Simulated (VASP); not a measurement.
Input of a VASP 6.6.1 run:

File INCAR:

```
SYSTEM = CsCl
PREC     = Accurate       ! precision mode
ENCUT    = 500            ! plane-wave cutoff, eV
EDIFF    = 1E-6           ! SCF threshold, eV
ISMEAR   = -1             ! smearing method
SIGMA    = 0.1            ! smearing width, eV
LREAL    = .FALSE.        ! projectors in reciprocal space
LASPH    = .TRUE.         ! aspherical terms in the spheres
NELM     = 120            ! most SCF steps
ALGO     = Normal         ! electronic algorithm
ISIF     = 2              ! what is computed and relaxed
LWAVE    = .FALSE.        ! write WAVECAR
LCHARG   = .FALSE.        ! write CHGCAR
GGA      = PE             ! functional
NBANDS   = 15             ! bands
GGA_COMPAT= .FALSE.
```

Contents of KPOINTS:

```
regular mesh
0
G
  5 5 5
  0 0 0
```

Contents of POSCAR:

```
CsCl
1.0
    0.0000000000      3.5349677762      3.5349677762
    3.5349677762      0.0000000000      3.5349677762
    3.5349677762      3.5349677762      0.0000000000
Cs Cl
1 1
Direct
    0.0000000000      0.0000000000      0.0000000000
    0.5000000000      0.5000000000      0.5000000000
```

Potentials or basis: VASP PAW PBE potentials, release 64 (Cs_sv, Cl).

Command:

```console
$ cat potpaw_PBE.64/Cs_sv/POTCAR potpaw_PBE.64/Cl/POTCAR > POTCAR
$ mpirun -np 1 vasp_std > vasp.out
```

Task: Predict the pressure.

Result: 0.0 GPa.

Task: What does it give for the band gap on the k mesh?

Result: 4.85 eV.

Caveat: spin-orbit coupling is left out, which moves the levels of the heavy elements.

Cost: the PBE single point behind this (2 atoms in its input) took 12 s of wall time on one MPI rank of Intel Xeon 8259CL. The host was shared, so the time is rough.
